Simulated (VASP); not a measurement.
# Fe (Im-3m) in VASP: a series of runs

Runs on Fe. Level: PBE. Tasks: single point.

Program: VASP 6.6.1. These are calculated values, not measurements. Logs are shortened: lines on timing, memory, paths and dates and some standing lists are left out, and cuts for length are marked.

## 1. The cell of the first run

It takes space group Im-3m (No. 229, cubic). The conventional cell has a = 2.762 Å, b = 2.762 Å, c = 2.762 Å, α = 90.00°, β = 90.00°, γ = 90.00°. Within 3.2 Å of Fe (site symmetry m-3m) lie 14 Fe at 2.39 to 2.76 Å.

## 2. Single point, PBE

Contents of INCAR:

```
ALGO = Normal
EDIFF = 1E-6
ENCUT = 600
GGA = PE
GGA_COMPAT = False
ISIF = 2
ISMEAR = -1
LASPH = True
LCHARG = False
LREAL = False
LWAVE = False
NBANDS = 10
NELM = 120
PREC = Accurate
SIGMA = 0.01
```

Contents of KPOINTS:

```
k-points
0
Gamma
  16 16 16
```

Contents of POSCAR:

```
Fe
1.0
   -1.3807996972      1.3807996972      1.3807996972
    1.3807996972     -1.3807996972      1.3807996972
    1.3807996972      1.3807996972     -1.3807996972
Fe
1
Direct
    0.0000000000      0.0000000000      0.0000000000
```

Potentials or basis: VASP PAW PBE potentials, release 64 (Fe).

On the command line:

```bash
$ cat potpaw_PBE.64/Fe/POTCAR > POTCAR
$ mpirun -np 1 vasp_std > vasp.out
```

OUTCAR:

```text
EDIFF = 1E-6
   ENCUT = 600
   GGA = PE
   ISIF = 2
   ISMEAR = -1
   LASPH = True
   LREAL = False
   NELM = 120
   PREC = Accurate

 ion  position               nearest neighbor table
   1  0.000  0.000  0.000-

  LATTYP: Found a body centered cubic cell.
 ALAT       =     2.7615993944

  Lattice vectors:

 A1 = (  -1.3807996972,   1.3807996972,   1.3807996972)
 A2 = (   1.3807996972,  -1.3807996972,   1.3807996972)
 A3 = (   1.3807996972,   1.3807996972,  -1.3807996972)

Analysis of symmetry for initial positions (statically):
=====================================================================
 Subroutine PRICEL returns:
 Original cell was already a primitive cell.

 Routine SETGRP: Setting up the symmetry group for a
 body centered cubic supercell.

 Subroutine GETGRP returns: Found 48 space group operations
 (whereof 48 operations were pure point group operations)
 out of a pool of 48 trial point group operations.

The static configuration has the point symmetry O_h .

Analysis of symmetry for dynamics (positions and initial velocities):
=====================================================================
 Subroutine PRICEL returns:
 Original cell was already a primitive cell.

 Routine SETGRP: Setting up the symmetry group for a
 body centered cubic supercell.

 Subroutine GETGRP returns: Found 48 space group operations
 (whereof 48 operations were pure point group operations)
 out of a pool of 48 trial point group operations.

The dynamic configuration has the point symmetry O_h .

 Subroutine INISYM returns: Found 48 space group operations
 (whereof 48 operations are pure point group operations),
 and found     1 'primitive' translations

----------------------------------------------------------------------------------------

                                     Primitive cell

  volume of cell :      10.5306

  direct lattice vectors                    reciprocal lattice vectors
    -1.380799697  1.380799697  1.380799697     0.000000000  0.362109002  0.362109002
     1.380799697 -1.380799697  1.380799697     0.362109002  0.000000000  0.362109002
     1.380799697  1.380799697 -1.380799697     0.362109002  0.362109002  0.000000000

  length of vectors
     2.391615231  2.391615231  2.391615231     0.512099461  0.512099461  0.512099461

  position of ions in fractional coordinates (direct lattice)
     0.000000000  0.000000000  0.000000000
[... 78 lines left out ...]
   EDIFFG = 0.1E-04   stopping-criterion for IOM
   NSW    =      0    number of steps for IOM
   IBRION =     -1    ionic relax: 0-MD 1-quasi-New 2-CG
   NFREE  =      0    steps in history (QN), initial steepest desc. (CG)
   ISIF   =      2    stress and relaxation
   ISYM   =      2    0-nonsym 1-usesym 2-fastsym
   POTIM  = 0.5000    time-step for ionic-motion
   TEBEG  =    0.0;   TEEND  =   0.0 temperature during run
   PSTRESS=    0.0 pullay stress
   NELECT =       8.0000    total number of electrons
   NUPDOWN=      -1.0000    fix difference up-down
   EMIN   =  10.00;   EMAX   =-10.00  energy-range for DOS
   EFERMI =   0.00;   METHOD = LEGACY
   ISMEAR =    -1;   SIGMA  =   0.01  broadening in eV -4-tet -1-fermi 0-gaus
   EFERMI_NEDOS =   21; number of points for ismear=-14 and -15
   IALGO  =     38    algorithm
   IMIX   =      4    mixing-type and parameters
     AMIX     =   0.40;   BMIX     =  1.00
     AMIX_MAG =   1.60;   BMIX_MAG =  1.00
  volume/ion in A,a.u.               =      10.53        71.06
  Fermi-wavevector in a.u.,A,eV,Ry     =   1.493783  2.822840 30.359868  2.231387
  Thomas-Fermi vector in A             =   2.606139
   LORBIT       =      0    0 simple, 1 ext, 2 COOP (PROOUT), +10 PAW based schemes
   GGA     = PE    functional components
   LHFCALC =     F    Hartree Fock is set to
   AEXX    =    0.0000 exact exchange contribution
   IVDW    =     0    specifies the selected vdW correction
   LEPSILON=     F    determine dielectric tensor
   LRPA    =     F    only Hartree local field effects (RPA)
 non-spin polarized calculation
  energy-cutoff  :      600.00
  volume of cell :       10.53
 maximum number of plane-waves:       370
   NGX =  9   NGY =  9   NGZ =  9

 number of electron       7.9999995 magnetization

 Free energy of the ion-electron system (eV)
  ---------------------------------------------------
  ext. energy  EPLUGINS =         0.00000000
  ---------------------------------------------------
  free energy    TOTEN  =        -7.76250542 eV

  energy without entropy =       -7.76108703  energy(sigma->0) =       -7.76179622

 E-fermi :   6.6983     XC(G=0): -13.5952

 val. band max:        6.6950933448   @ k =   0.3125   0.1875   0.0625
 cond. band min:       6.6994329207   @ k =   0.1250   0.0625  -0.0000
 fundamental gap:      0.0043395759
 Fermi energy:         6.6982649015

 k-point     1 :       0.0000    0.0000    0.0000
  band No.  band energies     occupation
      1      -2.1796      2.00000
      2       4.9090      2.00000
      3       4.9090      2.00000
      4       4.9090      2.00000
      5       6.6412      1.99335
      6       6.6412      1.99335
      7      32.3106      0.00000
      8      32.3106      0.00000
      9      32.3106      0.00000
     10      38.0642      0.00000
[... 287 lines left out ...]
 k-point    24 :       0.2500    0.1875   -0.0000
  band No.  band energies     occupation
      1       2.2322      2.00000
      2       3.8346      2.00000
      3       4.3116      2.00000
      4       6.3648      2.00000
      5       6.9772      0.00000
      6       8.5515      0.00000
      7      19.8859      0.00000
      8      22.0161      0.00000
      9      28.3071      0.00000
     10      33.7184      0.00000

 [... further k-points ...]

------------------------ aborting loop because EDIFF is reached ----------------------------------------

  FORCE on cell =-STRESS in cart. coord.  units (eV):
  Direction    XX          YY          ZZ          XY          YZ          ZX
  --------------------------------------------------------------------------------------
  -------------------------------------------------------------------------------------
  Total       -0.1117217     -0.1117217     -0.1117217      0.0000000      0.0000000     -0.0000000
  in kB      -16.9979299    -16.9979299    -16.9979299      0.0000000      0.0000000     -0.0000000
  external PRESSURE =     -16.9979299 kB  Pullay stress =       0.0000000 kB

 VOLUME and BASIS-vectors are now :
 -----------------------------------------------------------------------------
  energy-cutoff  :      600.00
  volume of cell :       10.53
      direct lattice vectors                 reciprocal lattice vectors
    -1.380799697  1.380799697  1.380799697     0.000000000  0.362109002  0.362109002
     1.380799697 -1.380799697  1.380799697     0.362109002  0.000000000  0.362109002
     1.380799697  1.380799697 -1.380799697     0.362109002  0.362109002  0.000000000

 POSITION                                       TOTAL-FORCE (eV/Angst)
 -----------------------------------------------------------------------------------
      0.00000      0.00000      0.00000        -0.000000     -0.000000     -0.000000
 -----------------------------------------------------------------------------------
    total drift:                                0.000000     -0.000000      0.000000

  FREE ENERGIE OF THE ION-ELECTRON SYSTEM (eV)
  ---------------------------------------------------
  free  energy   TOTEN  =        -7.7625054182 eV

  energy  without entropy=       -7.7610870272  energy(sigma->0) =       -7.76179622
```

OSZICAR:

```text
N       E                     dE             d eps       ncg     rms          rms(c)
DAV:   1     0.206198550791E+02    0.20620E+02   -0.48003E+03  3038   0.118E+03
DAV:   2    -0.861961243611E+01   -0.29239E+02   -0.27901E+02  2936   0.143E+02
DAV:   3    -0.922515168637E+01   -0.60554E+00   -0.59655E+00  3186   0.257E+01
DAV:   4    -0.922780658675E+01   -0.26549E-02   -0.26544E-02  3126   0.159E+00
DAV:   5    -0.922782479258E+01   -0.18206E-04   -0.18207E-04  3148   0.129E-01    0.119E+01
DAV:   6    -0.787419164342E+01    0.13536E+01   -0.11585E+01  3130   0.535E+01    0.202E+00
DAV:   7    -0.778063340084E+01    0.93558E-01   -0.62408E-01  3178   0.120E+01    0.931E-01
DAV:   8    -0.776578626809E+01    0.14847E-01   -0.13519E-02  4330   0.115E+00    0.329E-01
DAV:   9    -0.776250147759E+01    0.32848E-02   -0.17368E-03  3512   0.341E-01    0.571E-02
DAV:  10    -0.776251419838E+01   -0.12721E-04   -0.73944E-06  3204   0.248E-02    0.377E-02
DAV:  11    -0.776250543663E+01    0.87617E-05   -0.95986E-07  1808   0.726E-03    0.162E-03
DAV:  12    -0.776250541819E+01    0.18440E-07   -0.32136E-08  1520   0.251E-03
   1 F= -.77625054E+01 E0= -.77617962E+01  d E =-.141839E-02
```

Wall time 14 s (1 thread of Intel Xeon 8259CL, shared host); peak memory 0.14 GiB.

What came out:

| Item | Value |
| --- | --- |
| Free energy | -7.7625 eV |
| Pressure | -1.7 GPa |
| Band gap on the k mesh | zero (band 4 reaches 7.72 eV, above the bottom of band 5 at 5.69 eV) |

Levels at points of the mesh, in eV from the Fermi level:
| k point | band 2 | band 3 | band 4 | band 5 | band 6 | band 7 |
| --- | --- | --- | --- | --- | --- | --- |
| (0.00, 0.00, 0.00) | -1.79 | -1.79 | -1.79 | -0.06 | -0.06 | 25.61 |
| (0.50, 0.00, 0.00) | -3.08 | -0.08 | 0.19 | 0.49 | 1.33 | 8.52 |
| (0.50, 0.50, 0.50) | -4.64 | 1.02 | 1.02 | 1.02 | 10.55 | 10.55 |

Caveat: the run has no spin polarisation.

## 3. Single point, PBE

Contents of INCAR:

```
SYSTEM = Fe
  PREC = Accurate
  ENCUT = 600
  EDIFF = 1E-6
  ISMEAR = -1
  SIGMA = 0.03
  LREAL = .FALSE.
  LASPH = .TRUE.
  NELM = 120
  ALGO = Normal
  ISIF = 2
  LWAVE = .FALSE.
  LCHARG = .FALSE.
  GGA = PE
  NBANDS = 10
  GGA_COMPAT = .FALSE.
```

Contents of KPOINTS:

```
regular mesh
0
G
  16 16 16
  0 0 0
```

POSCAR is that of step 2.

Potentials or basis: VASP PAW PBE potentials, release 64 (Fe).

On the command line:

```bash
$ cat potpaw_PBE.64/Fe/POTCAR > POTCAR
$ mpirun -np 1 vasp_std > vasp.out
```

It took 17 s on 1 thread of Intel Xeon 8259CL, shared host; peak memory 0.14 GiB.

The run converged. Its results:

| Item | Value |
| --- | --- |
| Free energy | -7.7673 eV |
| Pressure | -1.6 GPa |
| Band gap on the k mesh | zero (band 4 reaches 7.72 eV, above the bottom of band 5 at 5.69 eV) |

Levels at points of the mesh, in eV from the Fermi level:
| k point | band 1 | band 2 | band 3 | band 4 | band 5 | band 6 | band 7 | band 8 | band 9 |
| --- | --- | --- | --- | --- | --- | --- | --- | --- | --- |
| (0.00, 0.00, 0.00) | -8.88 | -1.79 | -1.79 | -1.79 | -0.06 | -0.06 | 25.61 | 25.61 | 25.61 |
| (0.50, 0.00, 0.00) | -4.89 | -3.08 | -0.07 | 0.19 | 0.49 | 1.34 | 8.52 | 18.97 | 21.65 |
| (0.50, 0.50, 0.50) | -4.64 | -4.64 | 1.02 | 1.02 | 1.02 | 10.55 | 10.55 | 10.55 | 16.79 |

Caveat: the run has no spin polarisation. Spin polarisation is off, so any magnetic state and its effect on volume and gap are missing.

## 4. Single point, PBE

Contents of INCAR:

```
PREC = Accurate
ENCUT = 600
EDIFF = 1E-6
ISMEAR = -1
SIGMA = 0.2
LREAL = F
LASPH = T
NELM = 120
ALGO = Normal
ISIF = 2
LWAVE = F
LCHARG = F
GGA = PE
NBANDS = 10
GGA_COMPAT = F
```

Contents of KPOINTS:

```
regular mesh
0
Gamma
  16 16 16
```

POSCAR is that of step 3.

Potentials or basis: VASP PAW PBE potentials, release 64 (Fe).

On the command line:

```bash
$ cat potpaw_PBE.64/Fe/POTCAR > POTCAR
$ mpirun -np 1 vasp_std > vasp.out
```

OUTCAR:

```text
PREC = Accurate
   ENCUT = 600
   EDIFF = 1E-6
   ISMEAR = -1
   LREAL = F
   LASPH = T
   NELM = 120
   ISIF = 2
   GGA = PE

 ion  position               nearest neighbor table
   1  0.000  0.000  0.000-

  LATTYP: Found a body centered cubic cell.
 ALAT       =     2.7615993944

  Lattice vectors:

 A1 = (  -1.3807996972,   1.3807996972,   1.3807996972)
 A2 = (   1.3807996972,  -1.3807996972,   1.3807996972)
 A3 = (   1.3807996972,   1.3807996972,  -1.3807996972)

Analysis of symmetry for initial positions (statically):
=====================================================================
 Subroutine PRICEL returns:
 Original cell was already a primitive cell.

 Routine SETGRP: Setting up the symmetry group for a
 body centered cubic supercell.

 Subroutine GETGRP returns: Found 48 space group operations
 (whereof 48 operations were pure point group operations)
 out of a pool of 48 trial point group operations.

The static configuration has the point symmetry O_h .

Analysis of symmetry for dynamics (positions and initial velocities):
=====================================================================
 Subroutine PRICEL returns:
 Original cell was already a primitive cell.

 Routine SETGRP: Setting up the symmetry group for a
 body centered cubic supercell.

 Subroutine GETGRP returns: Found 48 space group operations
 (whereof 48 operations were pure point group operations)
 out of a pool of 48 trial point group operations.

The dynamic configuration has the point symmetry O_h .

 Subroutine INISYM returns: Found 48 space group operations
 (whereof 48 operations are pure point group operations),
 and found     1 'primitive' translations

----------------------------------------------------------------------------------------

                                     Primitive cell
[... 110 lines left out ...]
  volume/ion in A,a.u.               =      10.53        71.06
  Fermi-wavevector in a.u.,A,eV,Ry     =   1.493783  2.822840 30.359868  2.231387
  Thomas-Fermi vector in A             =   2.606139
   LORBIT       =      0    0 simple, 1 ext, 2 COOP (PROOUT), +10 PAW based schemes
   GGA     = PE    functional components
   LHFCALC =     F    Hartree Fock is set to
   AEXX    =    0.0000 exact exchange contribution
   IVDW    =     0    specifies the selected vdW correction
   LEPSILON=     F    determine dielectric tensor
   LRPA    =     F    only Hartree local field effects (RPA)
 non-spin polarized calculation
  energy-cutoff  :      600.00
  volume of cell :       10.53
 maximum number of plane-waves:       370
   NGX =  9   NGY =  9   NGZ =  9

 number of electron       7.9999995 magnetization

 Free energy of the ion-electron system (eV)
  ---------------------------------------------------
  ext. energy  EPLUGINS =         0.00000000
  ---------------------------------------------------
  free energy    TOTEN  =        -7.96455458 eV

  energy without entropy =       -7.60163615  energy(sigma->0) =       -7.78309536

 E-fermi :   6.7000     XC(G=0): -13.5939

 val. band max:        6.6960469687   @ k =   0.3750   0.2500  -0.0000
 cond. band min:       6.7021445727   @ k =  -0.3750   0.3750   0.3750
 fundamental gap:      0.0060976039
 Fermi energy:         6.6999930870

 k-point     1 :       0.0000    0.0000    0.0000
  band No.  band energies     occupation
      1      -2.1774      2.00000
      2       4.9345      1.99971
      3       4.9345      1.99971
      4       4.9345      1.99971
      5       6.6725      1.06860
      6       6.6725      1.06860
      7      32.3077      0.00000
      8      32.3077      0.00000
      9      32.3077      0.00000
     10      38.0736      0.00000
[... 287 lines left out ...]
 k-point    24 :       0.2500    0.1875   -0.0000
  band No.  band energies     occupation
      1       2.2424      2.00000
      2       3.8561      2.00000
      3       4.3311      1.99999
      4       6.3945      1.64328
      5       7.0084      0.35247
      6       8.5772      0.00017
      7      19.8988      0.00000
      8      22.0254      0.00000
      9      28.3129      0.00000
     10      33.7222      0.00000

 [... further k-points ...]

------------------------ aborting loop because EDIFF is reached ----------------------------------------

  FORCE on cell =-STRESS in cart. coord.  units (eV):
  Direction    XX          YY          ZZ          XY          YZ          ZX
  --------------------------------------------------------------------------------------
  -------------------------------------------------------------------------------------
  Total        0.1383516      0.1383516      0.1383516      0.0000000     -0.0000000      0.0000000
  in kB       21.0495426     21.0495426     21.0495426      0.0000000     -0.0000000      0.0000000
  external PRESSURE =      21.0495426 kB  Pullay stress =       0.0000000 kB

 VOLUME and BASIS-vectors are now :
 -----------------------------------------------------------------------------
  energy-cutoff  :      600.00
  volume of cell :       10.53
      direct lattice vectors                 reciprocal lattice vectors
    -1.380799697  1.380799697  1.380799697     0.000000000  0.362109002  0.362109002
     1.380799697 -1.380799697  1.380799697     0.362109002  0.000000000  0.362109002
     1.380799697  1.380799697 -1.380799697     0.362109002  0.362109002  0.000000000

 POSITION                                       TOTAL-FORCE (eV/Angst)
 -----------------------------------------------------------------------------------
      0.00000      0.00000      0.00000         0.000000     -0.000000     -0.000000
 -----------------------------------------------------------------------------------
    total drift:                                0.000000      0.000000      0.000000

  FREE ENERGIE OF THE ION-ELECTRON SYSTEM (eV)
  ---------------------------------------------------
  free  energy   TOTEN  =        -7.9645545835 eV

  energy  without entropy=       -7.6016361460  energy(sigma->0) =       -7.78309536
```

OSZICAR:

```text
N       E                     dE             d eps       ncg     rms          rms(c)
DAV:   1     0.205697796616E+02    0.20570E+02   -0.48003E+03  3038   0.118E+03
DAV:   2    -0.879089316650E+01   -0.29361E+02   -0.27941E+02  2936   0.143E+02
DAV:   3    -0.939557695616E+01   -0.60468E+00   -0.59776E+00  3186   0.256E+01
DAV:   4    -0.939822956812E+01   -0.26526E-02   -0.26518E-02  3126   0.159E+00
DAV:   5    -0.939824790256E+01   -0.18334E-04   -0.18334E-04  3148   0.129E-01    0.119E+01
DAV:   6    -0.807511833164E+01    0.13231E+01   -0.11264E+01  3132   0.528E+01    0.218E+00
DAV:   7    -0.798316963067E+01    0.91949E-01   -0.60613E-01  3178   0.118E+01    0.103E+00
DAV:   8    -0.796757583295E+01    0.15594E-01   -0.14723E-02  4334   0.122E+00    0.350E-01
DAV:   9    -0.796455216746E+01    0.30237E-02   -0.15027E-03  3324   0.336E-01    0.622E-02
DAV:  10    -0.796455975802E+01   -0.75906E-05   -0.75096E-06  3216   0.295E-02    0.239E-02
DAV:  11    -0.796455441624E+01    0.53418E-05   -0.18378E-07  1662   0.637E-03    0.177E-03
DAV:  12    -0.796455458352E+01   -0.16727E-06   -0.60548E-09  1516   0.960E-04
   1 F= -.79645546E+01 E0= -.77830954E+01  d E =-.362918E+00
```

stdout:

```text
POSCAR found type information on POSCAR Fe
 POSCAR found :  1 types and       1 ions
 scaLAPACK will be used
 LDA part: xc-table for (Slater+PW92), standard interpolation
 POSCAR, INCAR and KPOINTS ok, starting setup
 FFT: planning ... GRIDC
 FFT: planning ... GRID_SOFT
 FFT: planning ... GRID
 WAVECAR not read
 entering main loop
```

It took 20 s on 1 thread of Intel Xeon 8259CL, shared host; peak memory 0.14 GiB.

What came out:

* Free energy: -7.9646 eV
* Pressure: 2.1 GPa
* Band gap on the k mesh: zero (band 4 reaches 7.75 eV, above the bottom of band 5 at 5.72 eV)

Caveat: the run has no spin polarisation. Spin polarisation is off, so any magnetic state and its effect on volume and gap are missing.

## 5. Summary

| smearing | gap on the mesh (eV) | pressure (GPa) |
| --- | --- | --- |
| fermi-dirac 0.01 eV | none | -1.7 |
| fermi-dirac 0.03 eV | none | -1.6 |
| fermi-dirac 0.2 eV | none | 2.1 |

Alike in all rows: task single point; level PBE; potentials or basis VASP PAW PBE potentials, release 64 (Fe); no spin polarisation; cell as given; k mesh 16 × 16 × 16; cutoff (eV) 600.

Every run on the cell as given and a fine mesh finds a metal.

Caveats: the run has no spin polarisation.

Total energies depend on the potentials used, so only differences within one code and one set of settings carry meaning.
